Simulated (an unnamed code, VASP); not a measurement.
**ZrTi3N4 in VASP and in the unnamed code**

```xyz
8
Lattice="3.0847 0.0000 0.0000 0.0000 3.0847 0.0000 0.0000 0.0000 8.6891" Properties=species:S:1:pos:R:3 pbc="T T T"
Zr    0.0000    0.0000    0.0000
Ti    0.0000    0.0000    4.3446
Ti    1.5423    1.5423    2.2817
Ti    1.5423    1.5423    6.4074
N     0.0000    0.0000    6.4448
N     1.5423    1.5423    4.3446
N     0.0000    0.0000    2.2444
N     1.5423    1.5423    0.0000
```

Alike in both runs: task single point; functional PBE; k mesh 6 × 6 × 2; occupations gaussian, width 0.1 eV; collinear spin.

|  | VASP | unnamed code |
| --- | --- | --- |
| version | VASP 6.6.1 | unnamed code |
| potentials or method | VASP PAW PBE potentials, release 64 (Zr_sv, Ti_sv, N) | scalar-relativistic, plane waves, PAW |
| plane-wave cutoff (eV) | 520 | 420 |
| valence electrons in the cell | 68 | 68 |

|  | VASP | unnamed code | unnamed code less VASP |
| --- | --- | --- | --- |
| gap on the k mesh at the Fermi level (eV) | none | none | - |
| pressure (GPa) | 0.4 | 0.0 | -0.37 |
| traceless stress, the component that is largest in VASP (GPa) | 0.84 | 0.81 | -0.034 |
| rms of the force components (eV/Å) | 0.007 | 0.011 | +0.0035 |
| net moment per atom (μB) | 0.00 | 0.00 | 0.000 |

Atom by atom the forces differ by 0.005 eV/Å (rms over components). A gap of «none» marks a metal or a gap that the smearing closes. The unnamed code's warnings: seeded moment not kept.

The k mesh is coarse, so the values compare programs but aren't converged.

Cost of the runs:

|  | VASP | unnamed code |
| --- | --- | --- |
| wall time | not given | 2.8 s |
| run on | 1 core | 4 threads |
| processor | Intel Xeon 8259CL | Intel Xeon 6975P-C (Granite Rapids) |
| launch command | `mpirun -np 1 vasp_std > vasp.out` | `dft run input.yaml --threads 4 --pin off --max-ram 8192MiB --backend cpu --events-out ev --progress --plain --runs-dir out` |

Each run was timed once on a shared host, so it is rough. A run may also have computed things that aren't shown. The unnamed code was a development build. These times show the scale of the cost.
